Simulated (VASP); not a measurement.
# ZrN in VASP: single point with PBEsol

Aim: the single point of ZrN with PBEsol.

All numbers are computed with VASP 6.6.1; they aren't measurements. Logs are shortened: lines on timing, memory, paths and dates and some standing lists are left out, and cuts for length are marked.

## (1) The cell of the first run

The cell holds a slab with vacuum, 16 atoms: a = 6.203 Å, b = 6.203 Å, c = 25.986 Å, α = 90.00°, β = 90.00°, γ = 120.00°.

## (2) Single point, PBEsol

Contents of INCAR:

```
  PREC = Accurate
  ENCUT = 520
  EDIFF = 1E-6
  ISMEAR = 1
  SIGMA = 0.1
  LREAL = False
  LASPH = True
  NELM = 120
  ALGO = Normal
  ISIF = 2
  LWAVE = False
  LCHARG = False
  LDIPOL = True
  IDIPOL = 3
  DIPOL = 0.5 0.5 0.674
  GGA = PS
  NBANDS = 82
  GGA_COMPAT = False
  NELMDL = -8
```

Contents of KPOINTS:

```
Automatic mesh
0
Gamma
  6 6 1
```

Contents of POSCAR:

```
ZrN
1.0
    0.0000000288      6.2025420034      0.0000000000
   -5.3715589574     -3.1012709767      0.0000000000
    0.0000000000      0.0000000000     25.9857624625
Zr N
8 8
Direct
    0.6666666667      0.0000000000      0.5958463743
    0.6680336366      0.5053747057      0.5994936789
    0.1706744024     -0.0013669700      0.5994936789
    0.1612919610      0.4959922643      0.5994936789
    0.0006335177      0.1662996824      0.7088601462
    0.0000000000      0.6666666667      0.7099893112
    0.5003669842      0.1676671686      0.7088601462
    0.4989994980      0.6660331489      0.7088601462
    0.8279868249      0.3376573317      0.6459730680
    0.8430038401      0.8386798417      0.6459730680
    0.3333333333      0.3333333333      0.6459287900
    0.3290093350      0.8236628266      0.6459730680
    0.1674369781      0.4989647307      0.7435507287
    0.1677019359      1.0018055808      0.7435507287
    0.6648610859      0.4992296885      0.7435507287
    0.6666666667      1.0000000000      0.7423085866
```

Potentials or basis: VASP PAW PBE potentials, release 64 (Zr_sv, N).

The run is started by

```bash
cat potpaw_PBE.64/Zr_sv/POTCAR potpaw_PBE.64/N/POTCAR > POTCAR
mpirun -np 1 vasp_std > vasp.out
```

OUTCAR:

```text
PREC = Accurate
   ENCUT = 520
   EDIFF = 1E-6
   ISMEAR = 1
   LREAL = False
   LASPH = True
   NELM = 120
   ISIF = 2
   GGA = PS
   NELMDL = -8

 ion  position               nearest neighbor table
   1  0.667  0.000  0.596-  10 2.23  12 2.23   9 2.23   2 3.07   3 3.07   4 3.07   3 3.13   4 3.13
                             2 3.13   5 3.44   7 3.44   8 3.44
   2  0.668  0.505  0.599-   9 2.13  10 2.16  11 2.17   1 3.07   3 3.09   4 3.09   4 3.11   3 3.11
                             1 3.13   8 3.35   7 3.37   6 3.38
   3  0.171  0.999  0.599-  10 2.13  12 2.16  11 2.17   1 3.07   4 3.09   2 3.09   2 3.11   4 3.11
                             1 3.13   7 3.35   5 3.37   6 3.38
   4  0.161  0.496  0.599-  12 2.13   9 2.16  11 2.17   1 3.07   3 3.09   2 3.09   2 3.11   3 3.11
                             1 3.13   5 3.35   8 3.37   6 3.38
   5  0.001  0.166  0.709-  16 1.99  14 2.00  13 2.00  10 2.40  11 2.42   9 2.47   7 3.10   8 3.10
                             6 3.10   6 3.11   7 3.11   8 3.11   4 3.35   3 3.37   1 3.44
   6  0.000  0.667  0.710-  13 2.00  14 2.00  15 2.00  10 2.43   9 2.43  12 2.43   5 3.10   8 3.10
                             7 3.10   7 3.11   8 3.11   5 3.11   3 3.38   4 3.38   2 3.38
   7  0.500  0.168  0.709-  16 1.99  15 2.00  14 2.00   9 2.40  11 2.42  12 2.47   8 3.10   5 3.10
                             6 3.10   6 3.11   8 3.11   5 3.11   3 3.35   2 3.37   1 3.44
   8  0.499  0.666  0.709-  16 1.99  13 2.00  15 2.00  12 2.40  11 2.42  10 2.47   7 3.10   5 3.10
                             6 3.10   6 3.11   7 3.11   5 3.11   2 3.35   4 3.37   1 3.44
   9  0.828  0.338  0.646-   2 2.13   4 2.16   1 2.23   7 2.40   6 2.43   5 2.47
  10  0.843  0.839  0.646-   3 2.13   2 2.16   1 2.23   5 2.40   6 2.43   8 2.47
  11  0.333  0.333  0.646-   4 2.17   3 2.17   2 2.17   7 2.42   8 2.42   5 2.42
  12  0.329  0.824  0.646-   4 2.13   3 2.16   1 2.23   8 2.40   6 2.43   7 2.47
  13  0.167  0.499  0.744-   8 2.00   6 2.00   5 2.00
  14  0.168  0.002  0.744-   5 2.00   6 2.00   7 2.00
  15  0.665  0.499  0.744-   7 2.00   6 2.00   8 2.00
  16  0.667  0.000  0.742-   5 1.99   7 1.99   8 1.99

  LATTYP: Found a hexagonal cell.
 ALAT       =     6.2025420034
 C/A-ratio  =     4.1895342987

  Lattice vectors:

 A1 = (   0.0000000288,   6.2025420034,   0.0000000000)
 A2 = (  -5.3715589574,  -3.1012709767,   0.0000000000)
 A3 = (   0.0000000000,   0.0000000000,  25.9857624625)

Analysis of symmetry for initial positions (statically):
=====================================================================
 Subroutine PRICEL returns:
 Original cell was already a primitive cell.

 Routine SETGRP: Setting up the symmetry group for a
 hexagonal supercell.

 Subroutine GETGRP returns: Found  3 space group operations
 (whereof  1 operations were pure point group operations)
 out of a pool of 24 trial point group operations.

The static configuration has the point symmetry C_1 .
 The point group associated with its full space group is C_3 .

Analysis of symmetry for dynamics (positions and initial velocities):
[... 148 lines left out ...]
   GGA     = PS    functional components
   LHFCALC =     F    Hartree Fock is set to
   AEXX    =    0.0000 exact exchange contribution
   IVDW    =     0    specifies the selected vdW correction
   LEPSILON=     F    determine dielectric tensor
   LRPA    =     F    only Hartree local field effects (RPA)
 non-spin polarized calculation
 Methfessel and Paxton  Order N= 1 SIGMA  =   0.10
  energy-cutoff  :      520.00
  volume of cell :      865.78
 maximum number of plane-waves:     23413
 NGX is ok and might be reduce to    48
   NGX = 23   NGY = 23   NGZ = 97

 dipolmoment           0.000000      0.000000     -0.159331 electrons x Angstroem

 number of electron     135.9999997 magnetization

 dipolmoment           0.000000      0.000000      0.403903 electrons x Angstroem

 Free energy of the ion-electron system (eV)
  ---------------------------------------------------
  ext. energy  EPLUGINS =         0.00000000
  ---------------------------------------------------
  free energy    TOTEN  =      -154.25602452 eV

  energy without entropy =     -154.24156409  energy(sigma->0) =     -154.25120438

 E-fermi :  -2.2021     XC(G=0):  -3.5057

 val. band max:       -2.2146125447   @ k =   0.3333   0.1667   0.0000
 cond. band min:      -2.1955639187   @ k =   0.3333   0.0000   0.0000
 fundamental gap:      0.0190486260
 Fermi energy:        -2.2020944108

 k-point     1 :       0.0000    0.0000    0.0000
  band No.  band energies     occupation
      1     -51.1111      2.00000
      2     -50.9698      2.00000
      3     -50.9511      2.00000
      4     -50.9511      2.00000
      5     -49.8657      2.00000
      6     -49.6973      2.00000
[... 653 lines left out ...]
     79       0.7189      0.00000
     80       0.9082      0.00000
 [bands above 80 left out]

------------------------ aborting loop because EDIFF is reached ----------------------------------------

 vacuum level on the upper side and lower side of the slab       (xc-potential included)         0.949        -1.185

  FORCE on cell =-STRESS in cart. coord.  units (eV):
  Direction    XX          YY          ZZ          XY          YZ          ZX
  --------------------------------------------------------------------------------------
  -------------------------------------------------------------------------------------
  Total       31.2916877     31.2916877     -0.5474823      0.0000000      0.0000000     -0.0000000
  in kB       57.9073973     57.9073973     -1.0131532      0.0000001      0.0000000     -0.0000000
  external PRESSURE =      38.2672138 kB  Pullay stress =       0.0000000 kB

 VOLUME and BASIS-vectors are now :
 -----------------------------------------------------------------------------
  energy-cutoff  :      520.00
  volume of cell :      865.78
      direct lattice vectors                 reciprocal lattice vectors
     0.000000029  6.202542003  0.000000000    -0.093082846  0.161224221  0.000000000
    -5.371558957 -3.101270977  0.000000000    -0.186165694  0.000000001  0.000000000
     0.000000000  0.000000000 25.985762462     0.000000000  0.000000000  0.038482611

 POSITION                                       TOTAL-FORCE (eV/Angst)
 -----------------------------------------------------------------------------------
      0.00000      4.13503     15.48352         0.000000      0.000000     -0.487056
     -2.71465      2.57620     15.57830        -0.014831      0.115808      0.370598
     -5.36422     -2.03842     15.57830         0.107708     -0.045060      0.370598
     -2.66425     -0.53779     15.57830        -0.092877     -0.070748      0.370598
     -0.89329     -0.51181     18.42027         0.025946     -0.027440     -0.217155
     -3.58104     -2.06751     18.44961        -0.000000      0.000000     -0.078731
[... 8 lines left out ...]
     -2.68164      2.57558     19.32173        -0.009571      0.038211      0.107252
      0.00000      4.13503     19.28945        -0.000000      0.000000      0.287646
 -----------------------------------------------------------------------------------
    total drift:                                0.000003     -0.000001      0.000682

  FREE ENERGIE OF THE ION-ELECTRON SYSTEM (eV)
  ---------------------------------------------------
  free  energy   TOTEN  =      -154.2560245175 eV

  energy  without entropy=     -154.2415640946  energy(sigma->0) =     -154.25120438

 vacuum level on the upper side and lower side of the slab         4.699         2.519
```

OSZICAR:

```text
N       E                     dE             d eps       ncg     rms          rms(c)
DAV:   1     0.147709099175E+04    0.14771E+04   -0.66262E+04  1616   0.139E+03
DAV:   2     0.117293609385E+02   -0.14654E+04   -0.14297E+04  1740   0.399E+02
DAV:   3    -0.167976723336E+03   -0.17971E+03   -0.17758E+03  1664   0.122E+02
DAV:   4    -0.186916123553E+03   -0.18939E+02   -0.18710E+02  2408   0.385E+01
[... 34 lines left out ...]
DAV:  39    -0.154256018005E+03   -0.54020E-05   -0.42785E-07   828   0.262E-03    0.178E-03
DAV:  40    -0.154256020686E+03   -0.26817E-05   -0.17951E-07   752   0.168E-03    0.172E-03
DAV:  41    -0.154256022412E+03   -0.17252E-05   -0.98279E-08   778   0.884E-04    0.153E-03
DAV:  42    -0.154256023868E+03   -0.14559E-05   -0.10104E-07   792   0.112E-03    0.686E-04
DAV:  43    -0.154256024517E+03   -0.64997E-06   -0.59669E-08   792   0.780E-04
   1 F= -.15425602E+03 E0= -.15425120E+03  d E =-.144604E-01
```

stdout:

```text
POSCAR found type information on POSCAR ZrN
 POSCAR found :  2 types and      16 ions
 scaLAPACK will be used
 -----------------------------------------------------------------------------
|                                                                             |
|                                                                             |
|     You enforced a specific xc type in the INCAR file but a different       |
|     I HOPE YOU KNOW WHAT YOU ARE DOING!                                     |
|                                                                             |
 -----------------------------------------------------------------------------

 LDA part: xc-table for (Slater+PW92), standard interpolation
 POSCAR, INCAR and KPOINTS ok, starting setup
 FFT: planning ... GRIDC
 FFT: planning ... GRID_SOFT
 FFT: planning ... GRID
 WAVECAR not read
 entering main loop
```

Run time: 47 min. Hardware: 1 thread of Oxide Virtual Turin-like, shared host; peak memory 1 GiB.

Results:

```
Free energy            : -154.2560 eV
Largest force          : 0.487 eV/Å
Band gap on the k mesh : zero (bands 68 and 69 overlap by 0.05 eV)
```

Forces in eV/Å, atoms in the order of the input:
```
Zr   0.000  0.000 -0.487
Zr  -0.015  0.116  0.371
Zr   0.108 -0.045  0.371
Zr  -0.093 -0.071  0.371
Zr   0.026 -0.027 -0.217
Zr   0.000  0.000 -0.079
Zr   0.011  0.036 -0.217
Zr  -0.037 -0.009 -0.217
N    0.061  0.287 -0.087
N    0.218 -0.197 -0.087
N    0.000  0.000 -0.243
N   -0.279 -0.090 -0.087
N   -0.028 -0.027  0.107
N    0.038 -0.011  0.107
N   -0.010  0.038  0.107
N    0.000  0.000  0.288
```

Caveat: the PAW data sets were made with another functional, which shifts forces and pressure a little.
